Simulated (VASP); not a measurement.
# Sb3As (Pm-3m) in VASP: single point with PBE

Aim: the single point of Sb3As with PBE.

Everything below comes from runs of VASP 6.6.1. Logs are shortened: lines on timing, memory, paths and dates and some standing lists are left out, and cuts for length are marked.

### Step 1. The cell of the first run

It takes space group Pm-3m (No. 221, cubic). The conventional cell has a = 4.673 Å, b = 4.673 Å, c = 4.673 Å, α = 90.00°, β = 90.00°, γ = 90.00°. Within 4.3 Å of Sb (site symmetry 4/mmm) lie 8 Sb at 3.30 Å and 4 As at 3.30 Å. Within 4.3 Å of As (site symmetry m-3m) lie 12 Sb at 3.30 Å.

### Step 2. Single point, PBE

INCAR reads:

```
ALGO = Normal
EDIFF = 1E-6
ENCUT = 500
GGA = PE
GGA_COMPAT = False
ISIF = 2
ISMEAR = 0
LASPH = True
LCHARG = False
LREAL = False
LWAVE = False
NBANDS = 18
NELM = 120
PREC = Accurate
SIGMA = 0.1
```

KPOINTS reads:

```
k-points
0
Gamma
  4 4 4
```

POSCAR reads:

```
Sb3As
1.0
    4.6728333882      0.0000000000      0.0000000000
    0.0000000000      4.6728333882      0.0000000000
    0.0000000000      0.0000000000      4.6728333882
Sb As
3 1
Direct
    0.0000000000      0.5000000000      0.5000000000
    0.5000000000      0.0000000000      0.5000000000
    0.5000000000      0.5000000000      0.0000000000
    0.0000000000      0.0000000000      0.0000000000
```

Potentials or basis: VASP PAW PBE potentials, release 64 (Sb, As).

Run with:

```
$ cat potpaw_PBE.64/Sb/POTCAR potpaw_PBE.64/As/POTCAR > POTCAR
$ mpirun -np 1 vasp_std > vasp.out
```

OUTCAR:

```text
EDIFF = 1E-6
   ENCUT = 500
   GGA = PE
   ISIF = 2
   ISMEAR = 0
   LASPH = True
   LREAL = False
   NELM = 120
   PREC = Accurate

 ion  position               nearest neighbor table
   1  0.000  0.500  0.500-   2 3.30   3 3.30   4 3.30   3 3.30   4 3.30   2 3.30   4 3.30   4 3.30
                             2 3.30   3 3.30   3 3.30   2 3.30
   2  0.500  0.000  0.500-   1 3.30   3 3.30   4 3.30   3 3.30   4 3.30   1 3.30   3 3.30   3 3.30
                             1 3.30   4 3.30   4 3.30   1 3.30
   3  0.500  0.500  0.000-   1 3.30   2 3.30   4 3.30   1 3.30   2 3.30   2 3.30   4 3.30   2 3.30
                             1 3.30   4 3.30   1 3.30   4 3.30
   4  0.000  0.000  0.000-   1 3.30   2 3.30   3 3.30   1 3.30   2 3.30   1 3.30   3 3.30   1 3.30
                             2 3.30   3 3.30   2 3.30   3 3.30

  LATTYP: Found a simple cubic cell.
 ALAT       =     4.6728333882

  Lattice vectors:

 A1 = (   4.6728333882,   0.0000000000,   0.0000000000)
 A2 = (   0.0000000000,   4.6728333882,   0.0000000000)
 A3 = (   0.0000000000,   0.0000000000,   4.6728333882)

Analysis of symmetry for initial positions (statically):
=====================================================================
 Subroutine PRICEL returns:
 Original cell was already a primitive cell.

 Routine SETGRP: Setting up the symmetry group for a
 simple cubic supercell.

 Subroutine GETGRP returns: Found 48 space group operations
 (whereof 48 operations were pure point group operations)
 out of a pool of 48 trial point group operations.

The static configuration has the point symmetry O_h .

Analysis of symmetry for dynamics (positions and initial velocities):
=====================================================================
 Subroutine PRICEL returns:
 Original cell was already a primitive cell.

 Routine SETGRP: Setting up the symmetry group for a
 simple cubic supercell.

 Subroutine GETGRP returns: Found 48 space group operations
 (whereof 48 operations were pure point group operations)
 out of a pool of 48 trial point group operations.

The dynamic configuration has the point symmetry O_h .

 Subroutine INISYM returns: Found 48 space group operations
 (whereof 48 operations are pure point group operations),
 and found     1 'primitive' translations

----------------------------------------------------------------------------------------

                                     Primitive cell
[... 80 lines left out ...]
   EDIFF  = 0.1E-05   stopping-criterion for ELM
   LREAL  =      F    real-space projection
   EDIFFG = 0.1E-04   stopping-criterion for IOM
   NSW    =      0    number of steps for IOM
   IBRION =     -1    ionic relax: 0-MD 1-quasi-New 2-CG
   NFREE  =      0    steps in history (QN), initial steepest desc. (CG)
   ISIF   =      2    stress and relaxation
   ISYM   =      2    0-nonsym 1-usesym 2-fastsym
   POTIM  = 0.5000    time-step for ionic-motion
   TEBEG  =    0.0;   TEEND  =   0.0 temperature during run
   PSTRESS=    0.0 pullay stress
   NELECT =      20.0000    total number of electrons
   NUPDOWN=      -1.0000    fix difference up-down
   EMIN   =  10.00;   EMAX   =-10.00  energy-range for DOS
   EFERMI =   0.00;   METHOD = LEGACY
   ISMEAR =     0;   SIGMA  =   0.10  broadening in eV -4-tet -1-fermi 0-gaus
   EFERMI_NEDOS =   21; number of points for ismear=-14 and -15
   IALGO  =     38    algorithm
   IMIX   =      4    mixing-type and parameters
     AMIX     =   0.40;   BMIX     =  1.00
     AMIX_MAG =   1.60;   BMIX_MAG =  1.00
  volume/ion in A,a.u.               =      25.51       172.14
  Fermi-wavevector in a.u.,A,eV,Ry     =   0.950980  1.797091 12.304595  0.904362
  Thomas-Fermi vector in A             =   2.079407
   LORBIT       =      0    0 simple, 1 ext, 2 COOP (PROOUT), +10 PAW based schemes
   GGA     = PE    functional components
   LHFCALC =     F    Hartree Fock is set to
   AEXX    =    0.0000 exact exchange contribution
   IVDW    =     0    specifies the selected vdW correction
   LEPSILON=     F    determine dielectric tensor
   LRPA    =     F    only Hartree local field effects (RPA)
 non-spin polarized calculation
 Gauss-broadening in eV      SIGMA  =   0.10
  energy-cutoff  :      500.00
  volume of cell :      102.03
 maximum number of plane-waves:      2624
 NGX is ok and might be reduce to    36

 number of electron      19.9999997 magnetization

 Free energy of the ion-electron system (eV)
  ---------------------------------------------------
  ext. energy  EPLUGINS =         0.00000000
  ---------------------------------------------------
  free energy    TOTEN  =       -15.59058164 eV

  energy without entropy =      -15.58050961  energy(sigma->0) =      -15.58554563

 E-fermi :   7.8112     XC(G=0): -10.2394

 val. band max:        7.7683972123   @ k =   0.5000   0.2500   0.2500
 cond. band min:       7.9147701011   @ k =   0.0000   0.0000   0.0000
 fundamental gap:      0.1463728889
 Fermi energy:         7.8111921986

 k-point     1 :       0.0000    0.0000    0.0000
  band No.  band energies     occupation
      1      -5.3905      2.00000
      2      -1.0582      2.00000
      3       0.4997      2.00000
      4       0.4997      2.00000
      5       2.9300      2.00000
      6       2.9300      2.00000
[... 187 lines left out ...]
      5       1.7843      2.00000
      6       2.0984      2.00000
[... 10 lines left out ...]
     17      15.0507      0.00000
     18      16.6177      0.00000

------------------------ aborting loop because EDIFF is reached ----------------------------------------

  FORCE on cell =-STRESS in cart. coord.  units (eV):
  Direction    XX          YY          ZZ          XY          YZ          ZX
  --------------------------------------------------------------------------------------
  -------------------------------------------------------------------------------------
  Total        0.2665215      0.2665215      0.2665215     -0.0000000     -0.0000000     -0.0000000
  in kB        4.1850624      4.1850624      4.1850624     -0.0000000     -0.0000000     -0.0000000
  external PRESSURE =       4.1850624 kB  Pullay stress =       0.0000000 kB

 VOLUME and BASIS-vectors are now :
 -----------------------------------------------------------------------------
  energy-cutoff  :      500.00
  volume of cell :      102.03
      direct lattice vectors                 reciprocal lattice vectors
     4.672833388  0.000000000  0.000000000     0.214002922  0.000000000  0.000000000
     0.000000000  4.672833388  0.000000000     0.000000000  0.214002922  0.000000000
     0.000000000  0.000000000  4.672833388     0.000000000  0.000000000  0.214002922

 POSITION                                       TOTAL-FORCE (eV/Angst)
 -----------------------------------------------------------------------------------
      0.00000      2.33642      2.33642         0.000000      0.000000      0.000000
      2.33642      0.00000      2.33642         0.000000      0.000000      0.000000
      2.33642      2.33642      0.00000         0.000000      0.000000      0.000000
      0.00000      0.00000      0.00000         0.000000      0.000000      0.000000
 -----------------------------------------------------------------------------------
    total drift:                               -0.000000      0.000000      0.000000

  FREE ENERGIE OF THE ION-ELECTRON SYSTEM (eV)
  ---------------------------------------------------
  free  energy   TOTEN  =       -15.5905816385 eV

  energy  without entropy=      -15.5805096128  energy(sigma->0) =      -15.58554563
```

stdout:

```text
POSCAR found type information on POSCAR SbAs
 POSCAR found :  2 types and       4 ions
 scaLAPACK will be used
 LDA part: xc-table for (Slater+PW92), standard interpolation
 POSCAR, INCAR and KPOINTS ok, starting setup
 FFT: planning ... GRIDC
 FFT: planning ... GRID_SOFT
 FFT: planning ... GRID
 WAVECAR not read
 entering main loop
```

Run time: 40 s. Hardware: 1 thread of Intel Xeon 8481C, shared host; peak memory 0.2 GiB.

What came out:

```
Free energy            : -15.5906 eV
Pressure               : 0.4 GPa
Band gap on the k mesh : zero (bands 10 and 11 overlap by 3.99 eV)
```

Levels at points of the mesh, in eV from the Fermi level:
```
           k point  band 7  band 8  band 9  band 10  band 11  band 12  band 13  band 14
(0.00, 0.00, 0.00)   -4.88    0.10    0.10     0.10     0.77     0.77     0.77     3.82
(0.50, 0.00, 0.00)   -3.09   -3.09   -1.60    -1.25     0.78     0.83     1.87     1.87
(0.50, 0.50, 0.00)   -2.34   -2.34   -1.63    -1.36    -1.21    -1.21     2.97     2.97
(0.50, 0.50, 0.50)   -5.71   -5.71    2.78     2.78     2.78     4.02     4.02     4.28
```

Caveat: spin-orbit coupling is left out, which moves the levels of the heavy elements.

The gap in the log of VASP goes by the Fermi energy; the results here count the filled bands.